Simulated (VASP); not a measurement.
## MnS: single point with LDA

The system is MnS.

```
Mn S
1.0
     0.00000    2.45061    2.45061
     2.45061    0.00000    2.45061
     2.45061    2.45061    0.00000
Mn S
1 1
Cartesian
  0.0000 0.0000 0.0000
  3.6759 3.6759 3.6759
```

This cell differs from its parent crystal: volume scaled by 1.02.

```
Program             : VASP 6.6.1
Task                : single point
Functional          : LDA
Potentials or basis : VASP PAW LDA potentials, release 64 (Mn_pv, S)
Cutoff              : 520 eV
k mesh              : 14 × 14 × 14
Occupations         : gaussian, width 0.2 eV
Spin                : no spin polarisation
```

```json
{
 "Pressure": "-2.8 GPa"
}
```

Levels at points of the mesh, in eV from the Fermi level:
```csv
k point,band 7,band 8,band 9,band 10,band 11,band 12
"(0.00, 0.00, 0.00)",-4.77,-0.77,-0.77,3.85,3.85,3.85
"(0.50, 0.00, 0.00)",-4.46,-0.51,-0.51,-0.37,2.00,2.00
"(0.50, 0.50, 0.00)",-4.04,-1.86,-0.15,-0.07,0.23,0.23
```

Wall time 43 s on 1 thread of Intel(R) Xeon(R) Platinum 8488C (Sapphire Rapids), with other jobs on the host, peak memory 0.17 GiB.

Caveat: the run has no spin polarisation; semilocal functionals often make such compounds metallic where correlation or magnetic order opens a gap, which also shifts bond lengths. Spin polarisation is off, so any magnetic state and its effect on volume and gap are missing.
